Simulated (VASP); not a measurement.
# Si2Mo (MoSi2 type) (I4/mmm) in VASP: notebook, part 2 of 2

VASP 6.6.1. The steps go on from the part before.

## Step 3: Single point, PBE (10.86 Å³/atom)

This run uses another cell than the first one, of 10.86 Å³/atom.

INCAR reads:

```
  PREC = Accurate
  ENCUT = 520
  EDIFF = 1E-6
  ISMEAR = -1
  SIGMA = 0.1
  LREAL = False
  LASPH = True
  NELM = 100
  ALGO = Normal
  ISIF = 2
  LWAVE = False
  LCHARG = False
  GGA = PE
  NBANDS = 18
```

KPOINTS reads:

```
regular mesh
0
Gamma
  14 14 14
```

POSCAR reads:

```
Si2Mo
1.0
   -1.4840997855      1.4840997855      3.6987192604
    1.4840997855     -1.4840997855      3.6987192604
    1.4840997855      1.4840997855     -3.6987192604
Mo Si
1 2
Direct
    0.0000000000      0.0000000000      0.0000000000
    0.3323007741      0.3323007741      0.0000000000
   -0.3323007741     -0.3323007741      0.0000000000
```

Potentials or basis: VASP PAW PBE potentials, release 64 (Mo_sv, Si).

The run is started by

```
cat potpaw_PBE.64/Mo_sv/POTCAR potpaw_PBE.64/Si/POTCAR > POTCAR
mpirun -np 1 vasp_std > vasp.out
```

OUTCAR:

```text
PREC = Accurate
   ENCUT = 520
   EDIFF = 1E-6
   ISMEAR = -1
   LREAL = False
   LASPH = True
   NELM = 100
   ISIF = 2
   GGA = PE

 ion  position               nearest neighbor table
   1  0.000  0.000  0.000-   3 2.44   2 2.44   3 2.44   2 2.44   3 2.44   2 2.44   2 2.44   3 2.44
                             2 2.46   3 2.46
   2  0.332  0.332  0.000-   3 2.43   3 2.43   3 2.43   3 2.43   1 2.44   1 2.44   1 2.44   1 2.44
                             1 2.46   3 2.48
   3  0.668  0.668  0.000-   2 2.43   2 2.43   2 2.43   2 2.43   1 2.44   1 2.44   1 2.44   1 2.44
                             1 2.46   2 2.48

[... 695 lines left out ...]

 [... further k-points ...]
[... 5 lines left out ...]
  --------------------------------------------------------------------------------------
  -------------------------------------------------------------------------------------
  Total       15.1211337     15.1211337     15.1038657      0.0000000     -0.0000000      0.0000000
  in kB      743.4595930    743.4595930    742.6105812      0.0000000     -0.0000000      0.0000000
  external PRESSURE =     743.1765891 kB  Pullay stress =       0.0000000 kB

 VOLUME and BASIS-vectors are now :
 -----------------------------------------------------------------------------
  energy-cutoff  :      520.00
  volume of cell :       32.59
      direct lattice vectors                 reciprocal lattice vectors
    -1.484099785  1.484099785  3.698719260     0.000000000  0.336904570  0.135181928
     1.484099785 -1.484099785  3.698719260     0.336904570  0.000000000  0.135181928
     1.484099785  1.484099785 -3.698719260     0.336904570  0.336904570  0.000000000

 POSITION                                       TOTAL-FORCE (eV/Angst)
 -----------------------------------------------------------------------------------
      0.00000      0.00000      0.00000        -0.000000     -0.000000     -0.000000
      0.00000      0.00000      2.45817         0.000000      0.000000     -0.016182
      0.00000      0.00000      4.93926         0.000000      0.000000      0.016182
 -----------------------------------------------------------------------------------
    total drift:                               -0.000000      0.000000     -0.000000

  FREE ENERGIE OF THE ION-ELECTRON SYSTEM (eV)
  ---------------------------------------------------
  free  energy   TOTEN  =       -21.7053977416 eV

  energy  without entropy=      -21.6971140150  energy(sigma->0) =      -21.70125588
```

OSZICAR:

```text
N       E                     dE             d eps       ncg     rms          rms(c)
DAV:   1     0.129225214971E+03    0.12923E+03   -0.11544E+04  8800   0.119E+03
DAV:   2    -0.194465138563E+02   -0.14867E+03   -0.14556E+03 10338   0.313E+02
DAV:   3    -0.224483012507E+02   -0.30018E+01   -0.29810E+01 10922   0.401E+01
DAV:   4    -0.224623367076E+02   -0.14035E-01   -0.14027E-01 10254   0.303E+00
DAV:   5    -0.224624187495E+02   -0.82042E-04   -0.82040E-04 10310   0.242E-01    0.344E+01
DAV:   6    -0.218060191386E+02    0.65640E+00   -0.33622E+00  9388   0.137E+01    0.106E+01
DAV:   7    -0.217309501377E+02    0.75069E-01   -0.33471E-01  9316   0.373E+00    0.677E+00
DAV:   8    -0.217059549803E+02    0.24995E-01   -0.55482E-02  9548   0.192E+00    0.427E-01
DAV:   9    -0.217054558618E+02    0.49912E-03   -0.11341E-03  9884   0.293E-01    0.214E-01
DAV:  10    -0.217054010295E+02    0.54832E-04   -0.26522E-04 10262   0.135E-01    0.606E-02
DAV:  11    -0.217053970928E+02    0.39367E-05   -0.42709E-05  9724   0.495E-02    0.168E-02
DAV:  12    -0.217053977416E+02   -0.64873E-06   -0.30080E-06  7772   0.125E-02
   1 F= -.21705398E+02 E0= -.21701256E+02  d E =-.828373E-02
```

It took 60 s on 1 thread of Intel Xeon 6975P-C (Granite Rapids), shared host; peak memory 0.27 GiB.

Results:

```yaml
Free_energy: -21.7054 eV
Pressure: 74.3 GPa
Largest_force: 0.016 eV/Å
Band_gap_on_the_k_mesh: zero (bands 11 and 12 overlap by 1.18 eV)
```

Forces in eV/Å, atoms in the order of the input:
```
Mo   0.000  0.000  0.000
Si   0.000  0.000 -0.016
Si   0.000  0.000  0.016
```

Caveat: the cell stands under pressure.

## Step 4: Single point, PBE (11.95 Å³/atom)

This run uses another cell than the first one, of 11.95 Å³/atom.

INCAR reads:

```
SYSTEM = Si2Mo
PREC     = Accurate       ! precision mode
ENCUT    = 520            ! plane-wave cutoff, eV
EDIFF    = 1E-7           ! SCF threshold, eV
ISMEAR   = -1             ! smearing method
SIGMA    = 0.1            ! smearing width, eV
LREAL    = .FALSE.        ! projectors in reciprocal space
LASPH    = .TRUE.         ! aspherical terms in the spheres
NELM     = 60             ! most SCF steps
ALGO     = Normal         ! electronic algorithm
ISIF     = 2              ! what is computed and relaxed
LWAVE    = .FALSE.        ! write WAVECAR
LCHARG   = .TRUE.         ! write CHGCAR
GGA      = PE             ! functional
LELF     = .TRUE.         ! ELF
LVHAR    = .TRUE.       
NBANDS   = 18             ! bands
```

KPOINTS reads:

```
Automatic mesh
0
G
  14 14 14
  0 0 0
```

POSCAR reads:

```
Si2Mo
1.0
   -1.5362803461      1.5362803461      3.7969013140
    1.5362803461     -1.5362803461      3.7969013140
    1.5362803461      1.5362803461     -3.7969013140
Mo Si
1 2
Direct
    0.0000000000      0.0000000000      0.0000000000
    0.3333415593      0.3333415593      0.0000000000
   -0.3333415593     -0.3333415593      0.0000000000
```

The run is started by

```
cat potpaw_PBE.64/Mo_sv/POTCAR potpaw_PBE.64/Si/POTCAR > POTCAR
mpirun -np 1 vasp_std > vasp.out
```

It took 2.2 min on 1 thread of Intel Xeon 6975P-C (Granite Rapids), shared host; peak memory 0.31 GiB.

The run converged. Its results:

```yaml
Free_energy: -22.7873 eV
Pressure: 34.9 GPa
Largest_force: 0.008 eV/Å
Band_gap_on_the_k_mesh: zero (bands 11 and 12 overlap by 1.07 eV)
```

Forces in eV/Å, atoms in the order of the input:
```
Mo   0.000  0.000  0.000
Si   0.000  0.000 -0.008
Si   0.000  0.000  0.008
```

Levels at points of the mesh, in eV from the Fermi level:
| k point | band 9 | band 10 | band 11 | band 12 | band 13 | band 14 |
| --- | --- | --- | --- | --- | --- | --- |
| (0.00, 0.00, 0.00) | -2.95 | -2.95 | 0.50 | 2.69 | 3.92 | 4.04 |
| (0.50, 0.00, 0.00) | -3.04 | -2.84 | -0.65 | 2.73 | 3.30 | 4.44 |
| (0.50, 0.50, 0.00) | -4.92 | -3.60 | -1.09 | 2.81 | 3.29 | 3.47 |
| (0.50, 0.50, 0.50) | -0.69 | -0.69 | -0.44 | -0.44 | 0.67 | 5.03 |

Caveat: the cell stands under pressure.

## Step 5: The runs side by side

| cell | gap on the mesh (eV) | pressure (GPa) | largest force (eV/Å) |
| --- | --- | --- | --- |
| a = 4.123 Å, angles 139.5, 139.5, 58.7°, 3 atoms, atomic positions A | none | 136.2 | 0.02 |
| a = 4.253 Å, angles 139.2, 139.2, 59.1°, 3 atoms, atomic positions B | none | 74.3 | 0.02 |
| a = 4.375 Å, angles 138.9, 138.9, 59.6°, 3 atoms, atomic positions C | none | 34.9 | 0.01 |

Alike in all rows: task single point; level PBE; potentials or basis VASP PAW PBE potentials, release 64 (Mo_sv, Si); no spin polarisation; k mesh 14 × 14 × 14; cutoff (eV) 520; smearing fermi-dirac 0.1 eV.

Caveats: the cell stands under pressure.

Absolute energies hang on the potentials; compare differences alone.
